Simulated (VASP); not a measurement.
Set up this calculation in VASP 6.6.1, as the native input.

| Property | Result |
| --- | --- |
| Task | relaxation of cell and atoms |
| Functional | r2SCAN |
| Dispersion | rVV10 |
| Potentials or basis | VASP PAW PBE potentials, release 64 (Pb_d, S) |
| Cutoff | 550 eV |
| k mesh | 6 × 6 × 6 |
| Occupations | methfessel-paxton, width 0.02 eV |
| Spin | no spin polarisation |
| Dipole correction | no |
| Further INCAR settings | ALGO = Normal; EDIFF = 1e-07; IBRION = 2; EDIFFG = -0.01; NSW = 80; ISIF = 3 |

The system is PbS.

```
Pb S
1.0
     0.00000    2.96575    2.96575
     2.96575    0.00000    2.96575
     2.96575    2.96575    0.00000
Pb S
1 1
Cartesian
  0.0000 0.0000 0.0000
  2.9657 2.9657 2.9657
```

These files were run (other wordings do the same):

POSCAR

```
PbS
1.0
    0.0000000000      2.9657500000      2.9657500000
    2.9657500000      0.0000000000      2.9657500000
    2.9657500000      2.9657500000      0.0000000000
Pb S
1 1
Direct
    0.0000000000      0.0000000000      0.0000000000
    0.5000000000      0.5000000000      0.5000000000
```

INCAR.step1

```
PREC = Accurate ; ENCUT = 550
ISMEAR = 1 ; SIGMA = 0.02
LREAL = False ; LASPH = True
NELM = 120 ; GGA = PE
ALGO = Normal ; EDIFF = 1E-5
LWAVE = True ; LCHARG = False
GGA_COMPAT = False ; IBRION = 2
ISIF = 3 ; EDIFFG = -0.005
NELMIN = 4 ; NSW = 100
```

INCAR.step2

```
PREC = Accurate ; ENCUT = 550
EDIFF = 1E-7 ; ISMEAR = 1
SIGMA = 0.02 ; LREAL = False
LASPH = True ; NELM = 120
ALGO = Normal ; ISIF = 3
LWAVE = False ; LCHARG = False
METAGGA = R2SCAN ; LMIXTAU = True
LUSE_VDW = True ; IVDW_NL = 2
BPARAM = 11.95 ; CPARAM = 0.0093
IBRION = 2 ; NSW = 80
EDIFFG = -0.01 ; ISTART = 1
GGA_COMPAT = False ; NELMIN = 4
```

KPOINTS

```
regular mesh
0
Gamma
  6 6 6
```

Potentials or basis: VASP PAW PBE potentials, release 64 (Pb_d, S).

Command:

```bash
$ cat potpaw_PBE.64/Pb_d/POTCAR potpaw_PBE.64/S/POTCAR > POTCAR
$ cp INCAR.step1 INCAR
$ mpirun -np 1 vasp_std > vasp.out
$ cp INCAR.step2 INCAR
$ mpirun -np 1 vasp_std > vasp.out
```

Results of the run:

```json
{
  "Relaxed volume": "26.26 Å³/atom",
  "Relaxed cell": "a = 4.204 Å, b = 4.204 Å, c = 4.204 Å, α = 60.00°, β = 60.00°, γ = 60.00°",
  "Space group after relaxing (to 0.1 Å)": "Fm-3m (No. 225)",
  "Energy gained by relaxing": "0.2 meV/atom",
  "Ionic steps": "3",
  "Pressure after relaxing": "0.0 GPa",
  "Band gap on the k mesh": "0.60 eV"
}
```

Caveat: the PAW data sets were made with another functional, which shifts forces and pressure a little; spin-orbit coupling is left out, which moves the levels of the heavy elements.

Wall time 7 min on 1 thread of Intel Xeon 8481C, with other jobs on the host, peak memory 0.33 GiB.
